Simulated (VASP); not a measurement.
# Nb (Im-3m) in VASP: single point with PBE

Aim: the single point of Nb with PBE.

Everything below comes from runs of VASP 6.6.1. Logs are shortened: lines on timing, memory, paths and dates and some standing lists are left out, and cuts for length are marked.

## (1) The cell of the first run

It takes space group Im-3m (No. 229, cubic). The conventional cell has a = 3.310 Å, b = 3.310 Å, c = 3.310 Å, α = 90.00°, β = 90.00°, γ = 90.00°. Within 3.8 Å of Nb (site symmetry m-3m) lie 14 Nb at 2.87 to 3.31 Å.

## (2) Single point, PBE

Input file INCAR:

```
SYSTEM = Nb
PREC     = Accurate       ! precision mode
ENCUT    = 500            ! plane-wave cutoff, eV
EDIFF    = 1E-6           ! SCF threshold, eV
ISMEAR   = -1             ! smearing method
SIGMA    = 0.08           ! smearing width, eV
LREAL    = .False.        ! projectors in reciprocal space
LASPH    = .True.         ! aspherical terms in the spheres
NELM     = 120            ! most SCF steps
ALGO     = Normal         ! electronic algorithm
ISIF     = 2              ! what is computed and relaxed
LWAVE    = .False.        ! write WAVECAR
LCHARG   = .False.        ! write CHGCAR
GGA      = PE             ! functional
NBANDS   = 12             ! bands
GGA_COMPAT= .False.
```

Input file KPOINTS:

```
Automatic mesh
0
Gamma
  16 16 16
  0 0 0
```

Input file POSCAR:

```
Nb
1.0
   -1.6548802188      1.6548802188      1.6548802188
    1.6548802188     -1.6548802188      1.6548802188
    1.6548802188      1.6548802188     -1.6548802188
Nb
1
Direct
    0.0000000000      0.0000000000      0.0000000000
```

Potentials or basis: VASP PAW PBE potentials, release 64 (Nb_sv).

The run is started by

```sh
> cat potpaw_PBE.64/Nb_sv/POTCAR > POTCAR
> mpirun -np 1 vasp_std > vasp.out
```

OUTCAR:

```text
SYSTEM = Nb
   PREC = Accurate
   ENCUT = 500
   EDIFF = 1E-6
   ISMEAR = -1
   LREAL = .False.
   LASPH = .True.
   NELM = 120
   ISIF = 2
   GGA = PE

 ion  position               nearest neighbor table
   1  0.000  0.000  0.000-

  LATTYP: Found a body centered cubic cell.
 ALAT       =     3.3097604376

  Lattice vectors:

 A1 = (  -1.6548802188,   1.6548802188,   1.6548802188)
 A2 = (   1.6548802188,  -1.6548802188,   1.6548802188)
 A3 = (   1.6548802188,   1.6548802188,  -1.6548802188)

Analysis of symmetry for initial positions (statically):
=====================================================================
 Subroutine PRICEL returns:
 Original cell was already a primitive cell.

 Routine SETGRP: Setting up the symmetry group for a
 body centered cubic supercell.

 Subroutine GETGRP returns: Found 48 space group operations
 (whereof 48 operations were pure point group operations)
 out of a pool of 48 trial point group operations.

The static configuration has the point symmetry O_h .

Analysis of symmetry for dynamics (positions and initial velocities):
=====================================================================
 Subroutine PRICEL returns:
 Original cell was already a primitive cell.

 Routine SETGRP: Setting up the symmetry group for a
 body centered cubic supercell.

 Subroutine GETGRP returns: Found 48 space group operations
 (whereof 48 operations were pure point group operations)
 out of a pool of 48 trial point group operations.

The dynamic configuration has the point symmetry O_h .

 Subroutine INISYM returns: Found 48 space group operations
 (whereof 48 operations are pure point group operations),
 and found     1 'primitive' translations

----------------------------------------------------------------------------------------

                                     Primitive cell

  volume of cell :      18.1284

  direct lattice vectors                    reciprocal lattice vectors
    -1.654880219  1.654880219  1.654880219     0.000000000  0.302136671  0.302136671
     1.654880219 -1.654880219  1.654880219     0.302136671  0.000000000  0.302136671
     1.654880219  1.654880219 -1.654880219     0.302136671  0.302136671  0.000000000

  length of vectors
     2.866336619  2.866336619  2.866336619     0.427285778  0.427285778  0.427285778

[... 76 lines left out ...]
   ENCUT  =  500.0 eV  36.75 Ry    6.06 a.u.   5.23  5.23  5.23*2*pi/ulx,y,z
   NELM   =    120;   NELMIN=  2; NELMDL= -5     # of ELM steps
   EDIFF  = 0.1E-05   stopping-criterion for ELM
   LREAL  =      F    real-space projection
   EDIFFG = 0.1E-04   stopping-criterion for IOM
   NSW    =      0    number of steps for IOM
   IBRION =     -1    ionic relax: 0-MD 1-quasi-New 2-CG
   NFREE  =      0    steps in history (QN), initial steepest desc. (CG)
   ISIF   =      2    stress and relaxation
   ISYM   =      2    0-nonsym 1-usesym 2-fastsym
   POTIM  = 0.5000    time-step for ionic-motion
   TEBEG  =    0.0;   TEEND  =   0.0 temperature during run
   PSTRESS=    0.0 pullay stress
   NELECT =      13.0000    total number of electrons
   NUPDOWN=      -1.0000    fix difference up-down
   EMIN   =  10.00;   EMAX   =-10.00  energy-range for DOS
   EFERMI =   0.00;   METHOD = LEGACY
   ISMEAR =    -1;   SIGMA  =   0.08  broadening in eV -4-tet -1-fermi 0-gaus
   EFERMI_NEDOS =   21; number of points for ismear=-14 and -15
   IALGO  =     38    algorithm
   IMIX   =      4    mixing-type and parameters
     AMIX     =   0.40;   BMIX     =  1.00
     AMIX_MAG =   1.60;   BMIX_MAG =  1.00
  volume/ion in A,a.u.               =      18.13       122.34
  Fermi-wavevector in a.u.,A,eV,Ry     =   1.465332  2.769076 29.214403  2.147198
  Thomas-Fermi vector in A             =   2.581202
   LORBIT       =      0    0 simple, 1 ext, 2 COOP (PROOUT), +10 PAW based schemes
   GGA     = PE    functional components
   LHFCALC =     F    Hartree Fock is set to
   AEXX    =    0.0000 exact exchange contribution
   IVDW    =     0    specifies the selected vdW correction
   LEPSILON=     F    determine dielectric tensor
   LRPA    =     F    only Hartree local field effects (RPA)
 non-spin polarized calculation
  energy-cutoff  :      500.00
  volume of cell :       18.13
 maximum number of plane-waves:       474
 NGX is ok and might be reduce to    24

 number of electron      13.0000000 magnetization

 Free energy of the ion-electron system (eV)
  ---------------------------------------------------
  ext. energy  EPLUGINS =         0.00000000
  ---------------------------------------------------
  free energy    TOTEN  =       -10.23273498 eV

  energy without entropy =      -10.20175233  energy(sigma->0) =      -10.21724366

 E-fermi :  11.1035     XC(G=0): -12.4659

 val. band max:       11.0946943660   @ k =   0.1250   0.0000   0.0000
 cond. band min:      11.1064621501   @ k =  -0.1250   0.1875   0.0625
 fundamental gap:      0.0117677841
 Fermi energy:        11.1034871625

 k-point     1 :       0.0000    0.0000    0.0000
  band No.  band energies     occupation
      1     -43.2809      2.00000
      2     -18.5923      2.00000
      3     -18.5923      2.00000
      4     -18.5923      2.00000
      5       5.1562      2.00000
      6      11.4610      0.02266
      7      11.4610      0.02266
      8      11.4610      0.02266
      9      14.3490      0.00000
     10      14.3490      0.00000
     11      25.2912      0.00000
     12      25.2912      0.00000
[... 331 lines left out ...]
 k-point    24 :       0.2500    0.1875    0.0000
  band No.  band energies     occupation
      1     -43.0698      2.00000
      2     -19.6359      2.00000
      3     -19.0228      2.00000
      4     -18.7076      2.00000
      5       8.3781      2.00000
      6       9.8184      2.00000
      7      10.6621      1.99200
      8      13.7822      0.00000
      9      15.1081      0.00000
     10      16.9626      0.00000
     11      24.0679      0.00000
     12      25.6738      0.00000

 [... further k-points ...]
[... 5 lines left out ...]
  --------------------------------------------------------------------------------------
  -------------------------------------------------------------------------------------
  Total       -0.0417882     -0.0417882     -0.0417882      0.0000000      0.0000000     -0.0000000
  in kB       -3.6932116     -3.6932116     -3.6932116      0.0000000      0.0000000     -0.0000000
  external PRESSURE =      -3.6932116 kB  Pullay stress =       0.0000000 kB

 VOLUME and BASIS-vectors are now :
 -----------------------------------------------------------------------------
  energy-cutoff  :      500.00
  volume of cell :       18.13
      direct lattice vectors                 reciprocal lattice vectors
    -1.654880219  1.654880219  1.654880219     0.000000000  0.302136671  0.302136671
     1.654880219 -1.654880219  1.654880219     0.302136671  0.000000000  0.302136671
     1.654880219  1.654880219 -1.654880219     0.302136671  0.302136671  0.000000000

 POSITION                                       TOTAL-FORCE (eV/Angst)
 -----------------------------------------------------------------------------------
      0.00000      0.00000      0.00000         0.000000      0.000000      0.000000
 -----------------------------------------------------------------------------------
    total drift:                                0.000000      0.000000      0.000000

  FREE ENERGIE OF THE ION-ELECTRON SYSTEM (eV)
  ---------------------------------------------------
  free  energy   TOTEN  =       -10.2327349767 eV

  energy  without entropy=      -10.2017523343  energy(sigma->0) =      -10.21724366
```

OSZICAR:

```text
N       E                     dE             d eps       ncg     rms          rms(c)
DAV:   1     0.113224025801E+03    0.11322E+03   -0.71438E+03  3512   0.105E+03
DAV:   2    -0.612015521591E+01   -0.11934E+03   -0.11521E+03  3760   0.382E+02
DAV:   3    -0.103869500808E+02   -0.42668E+01   -0.40902E+01  5024   0.632E+01
DAV:   4    -0.106474426501E+02   -0.26049E+00   -0.25829E+00  4916   0.141E+01
DAV:   5    -0.106564921461E+02   -0.90495E-02   -0.90456E-02  4980   0.220E+00    0.707E+00
DAV:   6    -0.102709012917E+02    0.38559E+00   -0.59235E-01  5592   0.973E+00    0.247E+00
DAV:   7    -0.102273204727E+02    0.43581E-01   -0.17825E-01  5752   0.530E+00    0.948E-01
DAV:   8    -0.102326715276E+02   -0.53511E-02   -0.12283E-02  4104   0.146E+00    0.372E-02
DAV:   9    -0.102327245269E+02   -0.52999E-04   -0.92855E-04  5412   0.274E-01    0.413E-02
DAV:  10    -0.102327418813E+02   -0.17354E-04   -0.29149E-05  4132   0.683E-02    0.151E-02
DAV:  11    -0.102327353160E+02    0.65652E-05   -0.55034E-06  4604   0.393E-02    0.274E-03
DAV:  12    -0.102327349767E+02    0.33931E-06   -0.18839E-07  2460   0.587E-03
   1 F= -.10232735E+02 E0= -.10217244E+02  d E =-.309826E-01
```

stdout:

```text
POSCAR found type information on POSCAR Nb
 POSCAR found :  1 types and       1 ions
 scaLAPACK will be used
 LDA part: xc-table for (Slater+PW92), standard interpolation
 POSCAR, INCAR and KPOINTS ok, starting setup
 FFT: planning ... GRIDC
 FFT: planning ... GRID_SOFT
 FFT: planning ... GRID
 WAVECAR not read
 entering main loop
```

Wall time 12 s (1 thread of Intel Xeon 8481C, shared host); peak memory 0.16 GiB.

Results:

```yaml
Free_energy: -10.2327 eV
Pressure: -0.4 GPa
Band_gap_on_the_k_mesh: zero (an odd number of electrons rules out a gap without spin polarisation)
```

Levels at points of the mesh, in eV from the Fermi level:
```csv
k point,band 2,band 3,band 4,band 5,band 6,band 7,band 8,band 9,band 10,band 11
"(0.00, 0.00, 0.00)",-29.70,-29.70,-29.70,-5.95,0.36,0.36,0.36,3.25,3.25,14.19
"(0.50, 0.00, 0.00)",-31.03,-30.12,-29.71,-3.71,-1.65,2.24,3.27,3.95,6.31,11.59
"(0.50, 0.50, 0.50)",-30.61,-30.61,-30.61,-3.70,-3.70,5.55,5.55,5.55,9.01,9.01
```
